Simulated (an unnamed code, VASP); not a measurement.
## Two plane-wave programs on KTaO3

POSCAR

```
KTaO3
1.0
    3.8704271699      0.0000000000      0.0000000000
    0.0000000000      3.8704271699      0.0000000000
    0.0000000000      0.0000000000      4.0366595077
K Ta O
1 1 3
Direct
    0.0000000000      0.0000000000      0.0000000000
    0.5000000000      0.5000000000      0.5000000000
    0.5000000000      0.5000000000      0.0000000000
    0.5000000000      0.0000000000      0.5000000000
    0.0000000000      0.5000000000      0.5000000000
```

The input INCAR.step1:

```
SYSTEM = KTaO3
PREC     = Accurate       ! precision mode
ENCUT    = 520            ! plane-wave cutoff, eV
EDIFF    = 1E-5           ! SCF threshold, eV
ISMEAR   = 0              ! smearing method
SIGMA    = 0.01           ! smearing width, eV
LREAL    = .False.        ! projectors in reciprocal space
LASPH    = .True.         ! aspherical terms in the spheres
NELM     = 120            ! most SCF steps
ALGO     = Normal         ! electronic algorithm
ISIF     = 2              ! what is computed and relaxed
LWAVE    = .True.         ! write WAVECAR
LCHARG   = .False.        ! write CHGCAR
NBANDS   = 28             ! bands
GGA      = PE             ! functional
GGA_COMPAT= .False.
```

INCAR.step2

```
SYSTEM = KTaO3
PREC     = Accurate       ! precision mode
ENCUT    = 520            ! plane-wave cutoff, eV
EDIFF    = 1E-6           ! SCF threshold, eV
ISMEAR   = 0              ! smearing method
SIGMA    = 0.01           ! smearing width, eV
LREAL    = .False.        ! projectors in reciprocal space
LASPH    = .True.         ! aspherical terms in the spheres
NELM     = 120            ! most SCF steps
ALGO     = Normal         ! electronic algorithm
ISIF     = 2              ! what is computed and relaxed
LWAVE    = .False.        ! write WAVECAR
LCHARG   = .False.        ! write CHGCAR
GGA      = PE             ! functional
LHFCALC  = .True.         ! exact exchange
HFSCREEN = 0.2079         ! screening, 1/A
PRECFOCK = Normal       
NBANDS   = 28             ! bands
ISTART   = 1            
GGA_COMPAT= .False.
```

File KPOINTS:

```
Automatic mesh
0
Gamma
  4 4 4
  0 0 0
```

Input for the unnamed code:

```yaml
crystal:
  lattice:
    - [3.8704271699, 0.0, 0.0]
    - [0.0, 3.8704271699, 0.0]
    - [0.0, 0.0, 4.0366595077]
  atoms:
    - { symbol: K, position: [0.0, 0.0, 0.0] }
    - { symbol: Ta, position: [0.5, 0.5, 0.5] }
    - { symbol: O, position: [0.5, 0.5, 0.0] }
    - { symbol: O, position: [0.5, 0.0, 0.5] }
    - { symbol: O, position: [0.0, 0.5, 0.5] }
kpoints:
  mp_grid: { grid: [4, 4, 4] }
  band_path:
    path: [[0.0, 0.0, 0.0], [0.0, 0.5, 0.0], [0.5, 0.5, 0.0], [0.5, 0.5, 0.5]]
    npoints: 1
hamiltonian:
  xc: hse06
scf:
  occupations: { method: fixed }
  n_extra_bands: 5
output:
  forces: true
  stress: true
  eigenvalues: true
```

Change from the starting cell: epitaxial_xy strain -3.0%.

Alike in both runs: task single point; functional HSE06; k mesh 4 × 4 × 4; no spin polarisation.

|  | VASP | unnamed code |
| --- | --- | --- |
| version | VASP 6.6.1 | unnamed code |
| potentials or method | VASP PAW PBE potentials, release 64 (K_sv, Ta_sv_GW, O) | plane waves, PAW |
| plane-wave cutoff (eV) | 520 | 420 |
| occupations | gaussian, width 0.01 eV | fixed |
| valence electrons in the cell | 40 | 40 |

The unnamed code gave:

```
gap on the k mesh at the Fermi level (eV) : 3.65
```

**Question.** What did VASP give for the same quantities?

**Answer.** gap on the k mesh at the Fermi level (eV): 3.61.

The unnamed code's warnings: stress exchange threshold loose, stress scf threshold loose.

Spin-orbit coupling is off throughout.

Run times:

|  | unnamed code | VASP |
| --- | --- | --- |
| wall time | 26 s | not given |
| run on | 2 threads | 1 core |
| processor | AMD EPYC 7R13 (Zen 3) | Intel Xeon Platinum 8488C (Sapphire Rapids) |
| GPUs | 1 NVIDIA H100 GPU | none |
| launch command | not recorded | `mpirun -np 1 vasp_std > vasp.out` |

Each run was timed once on a shared host, so it is rough. A time includes anything else that the run computed. The unnamed code was a development build.
